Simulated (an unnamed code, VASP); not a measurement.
# MoS2: VASP beside the unnamed code

The input INCAR:

```
  PREC = Accurate
  ENCUT = 520
  EDIFF = 1E-6
  ISMEAR = 1
  SIGMA = 0.0888
  LREAL = False
  LASPH = True
  NELM = 60
  ALGO = Normal
  ISIF = 2
  LWAVE = False
  LCHARG = False
  GGA = PS
  NBANDS = 35
```

The input KPOINTS:

```
regular mesh
0
Gamma
  12 12 2
```

Contents of POSCAR:

```
MoS2
1.0
    3.1102000000      0.0000000000      0.0000000000
   -1.5551000000      2.6935122108      0.0000000000
    0.0000000000      0.0000000000     11.9418000000
Mo S
2 4
Direct
    0.3333333333      0.6666666667      0.2500000000
    0.6666666667      0.3333333333      0.7500000000
    0.3333333333      0.6666666667      0.6259932117
    0.6666666667      0.3333333333      0.1259932117
    0.3333333333      0.6666666667      0.8740067883
    0.6666666667      0.3333333333      0.3740067883
```

Input for the unnamed code:

```yaml
crystal:
  lattice:
    - [3.1102, 0.0, 0.0]
    - [-1.5551, 2.6935122108, 0.0]
    - [0.0, 0.0, 11.9418]
  atoms:
    - { symbol: Mo, position: [0.3333333333, 0.6666666667, 0.25] }
    - { symbol: Mo, position: [0.6666666667, 0.3333333333, 0.75] }
    - { symbol: S, position: [0.3333333333, 0.6666666667, 0.6259932117] }
    - { symbol: S, position: [0.6666666667, 0.3333333333, 0.1259932117] }
    - { symbol: S, position: [0.3333333333, 0.6666666667, 0.8740067883] }
    - { symbol: S, position: [0.6666666667, 0.3333333333, 0.3740067883] }
basis:
  ecutwfc: 420
kpoints:
  mp_grid: { grid: [12, 12, 2] }
hamiltonian:
  xc: pbesol
scf:
  occupations: { method: cold, width: 0.2 }
output:
  forces: true
  stress: true
  eigenvalues: true
```

Alike in both runs: task single point; functional PBEsol; k mesh 12 × 12 × 2; no spin polarisation.

```csv
,VASP,unnamed code
version,VASP 6.6.1,unnamed code
potentials or method,"VASP PAW PBE potentials, release 64 (Mo_sv, S)","scalar-relativistic, plane waves, PAW"
plane-wave cutoff (eV),520,420
occupations,"methfessel-paxton of order 1, width 0.0888 eV","cold, width 0.2 eV"
valence electrons in the cell,52,52
```

```tsv
	VASP	unnamed code	unnamed code less VASP
gap on the k mesh at the Fermi level (eV)	0.63	0.61	-0.022
least direct gap on the mesh (eV)	1.67	1.66	-0.006
pressure (GPa)	13.3	13.3	+0.06
traceless stress, the component that is largest in VASP (GPa)	6.03	6.07	+0.039
rms of the force components (eV/Å)	0.899	0.902	+0.0027
```

VASP's potentials were made for PBE, not for PBEsol. Atom by atom the forces differ by 0.003 eV/Å (rms over components).

Time and hardware:

|  | VASP | unnamed code |
| --- | --- | --- |
| wall time | not given | 3.3 s |
| run on | 1 core | 2 threads |
| processor | AMD EPYC 9R14 (Zen 4) | AMD EPYC 7R43 (Zen 3) |
| launch command | `mpirun -np 1 vasp_std > vasp.out` | `dft run input.yaml --threads 2 --pin off --max-ram 4096MiB --backend cpu --events-out ev --progress --plain --runs-dir out` |

Each time is that of a single run on a host shared with other jobs, which can slow it. A run may also have computed things that aren't shown. The unnamed code was a development build. These times show the scale of the cost.
